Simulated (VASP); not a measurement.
# AgBr: single point with PBE

The system is AgBr.

```
Ag Br
1.0
     0.00000    2.92052    2.92052
     2.92052    0.00000    2.92052
     2.92052    2.92052    0.00000
Ag Br
1 1
Direct
  0.00000 0.00000 0.00000
  0.50000 0.50000 0.50000
```

```
Program                : VASP 6.6.1
Task                   : single point
Functional             : PBE
Potentials or basis    : VASP PAW PBE potentials, release 64 (Ag, Br)
Cutoff                 : 500 eV
k mesh                 : 8 × 8 × 8
Occupations            : gaussian, width 0.02 eV
Spin                   : no spin polarisation
Dipole correction      : no
Further INCAR settings : ALGO = Normal; EDIFF = 1e-06; NBANDS = 16
```

* Pressure: 0.0 GPa
* Band gap on the k mesh: 0.69 eV (least direct gap 2.44 eV)

Levels at points of the mesh, in eV from the valence-band top:
```csv
k point,band 5,band 6,band 7,band 8,band 9,band 10,band 11,band 12,band 13,band 14
"(0.00, 0.00, 0.00)",-2.59,-2.59,-1.75,-1.75,-1.75,0.69,9.93,9.93,9.93,11.25
"(0.50, 0.00, 0.00)",-2.32,-2.32,-2.00,0.00,0.00,3.88,6.29,6.86,6.86,12.13
"(0.50, 0.50, 0.00)",-2.58,-2.45,-2.23,-2.23,-2.16,1.71,7.15,8.86,10.79,10.79
```

It took 23 s on 1 thread of AMD EPYC 7R13 Processor (Zen 3), with other jobs on the host, peak memory 0.15 GiB.

Caveat: semilocal functionals underestimate gaps, and a narrow one can read as zero. A k mesh can miss the band edges.
